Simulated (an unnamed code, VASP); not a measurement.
## Cr: VASP beside the unnamed code

The input INCAR:

```
  ALGO = Normal
  EDIFF = 1E-7
  EDIFFG = -0.01
  ENCUT = 600
  GGA = RP
  IBRION = 2
  ISIF = 3
  ISMEAR = -1
  ISPIN = 2
  LASPH = True
  LCHARG = False
  LMAXMIX = 4
  LORBIT = 11
  LREAL = False
  LWAVE = False
  MAGMOM = 1.5 -1.5
  NELM = 150
  NSW = 80
  PREC = Accurate
  SIGMA = 0.05
```

File KPOINTS:

```
k-points
0
Gamma
  11 11 11
```

Contents of POSCAR:

```
Cr
1.0
    0.0000000000      2.5297724266      2.5297724266
    2.5297724266      0.0000000000      2.5297724266
    2.5297724266      2.5297724266      0.0000000000
Cr
2
Direct
    0.1250000000      0.1250000000      0.1250000000
    0.8750000000      0.8750000000      0.8750000000
```

Input for the unnamed code:

```yaml
crystal:
  lattice:
    - [0.0, 2.5297724266, 2.5297724266]
    - [2.5297724266, 0.0, 2.5297724266]
    - [2.5297724266, 2.5297724266, 0.0]
  atoms:
    - { symbol: Cr, position: [0.125, 0.125, 0.125], spin: 1.5 }
    - { symbol: Cr, position: [0.875, 0.875, 0.875], spin: -1.5 }
hamiltonian:
  xc: rpbe
  pseudopotentials:
    kind: paw
    paw:
      Cr: "pseudopotentials/Cr.paw"
basis:
  ecutwfc: 420
  fft_grid_basis: typed
kpoints:
  mp_grid: { grid: [11, 11, 11], shift: [0, 0, 0] }
magnetization:
  spin_polarized: true
scf:
  occupations: { method: fermi_dirac, width: 0.05 }
relax:
  max_steps: 60
  f_tol: 0.01
  cell: {}
output:
  write_density: true
  write_potential: true
  elf: true
  volumetric_format: npy
```

Alike in both runs: task relaxation of cell and atoms; functional RPBE; k mesh 11 × 11 × 11; occupations fermi-dirac, width 0.05 eV; collinear spin.

|  | VASP | unnamed code |
| --- | --- | --- |
| version | VASP 6.6.1 | unnamed code |
| potentials or method | VASP PAW PBE potentials, release 64 (Cr_pv) | plane waves (420 eV) with PAW, scalar-relativistic |
| plane-wave cutoff (eV) | 600 | 420 |
| valence electrons in the cell | 24 | 28 |

```tsv
	VASP	unnamed code	unnamed code less VASP
net moment per atom (μB)	0.00	0.00	0.000
size of the moment on the site where the two differ most (μB)	3.23	3.00	-0.227
relaxed volume (Å³/atom)	22.11	22.09	-0.020
relaxed length of the cell vector where the two differ most in proportion (Å)	3.969	3.968	-0.0012
```

VASP's potentials were made for PBE, not for RPBE. Site moments also hang on the region over which each program counts them. VASP's potentials hold 24 valence electrons a cell and the unnamed code's 28, so a difference there can come from the potentials and not from the codes.

Noted on VASP's run: the volume moved by over 15 %.

Run times:

- unnamed code: 47 s of wall time on 2 threads of an Arm Neoverse V2.

Each time is that of a single run on a shared host, so it is rough. The unnamed code's time covers its whole relaxation, of 10 steps. The unnamed code was a development build. These times show the scale of the cost.
